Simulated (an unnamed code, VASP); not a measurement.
## Zn in VASP and in the unnamed code

```
Zn
1.0
     2.67000    0.00000    0.00000
    -1.33500    2.31229    0.00000
     0.00000    0.00000    4.96600
Zn
2
Direct
  0.33333 0.66667 0.25000
  0.66667 0.33333 0.75000
```

Alike in both runs: task relaxation of cell and atoms; functional PBE; k mesh 27 × 27 × 12; occupations gaussian, width 0.1 eV; no spin polarisation.

```csv
,VASP,unnamed code
version,VASP 6.6.1,unnamed code
potentials or method,"VASP PAW PBE potentials, release 64 (Zn)","scalar-relativistic, plane waves, PAW"
plane-wave cutoff (eV),600,420
valence electrons in the cell,24,24
```

```csv
,VASP,unnamed code,unnamed code less VASP
"gap on the k mesh at the Fermi level, each at its own relaxed structure (eV)",none,none,-
relaxed volume (Å³/atom),15.27,15.22,-0.052
relaxed length of the cell vector where the two differ most in proportion (Å),2.650,2.646,-0.0040
```

A gap of «none» marks a metal or a gap that the smearing closes.

Run times:

- unnamed code: 65 s of wall time on 1 thread of an Intel Xeon Platinum 8488C (Sapphire Rapids), started by `dft run input.yaml --threads 1 --pin off --max-ram 3072MiB --backend cpu --events-out ev --progress --plain --runs-dir out`.

Each time is that of a single run on a host shared with other jobs, which can slow it. The unnamed code's time covers its whole relaxation, of 5 steps. The unnamed code was a development build.
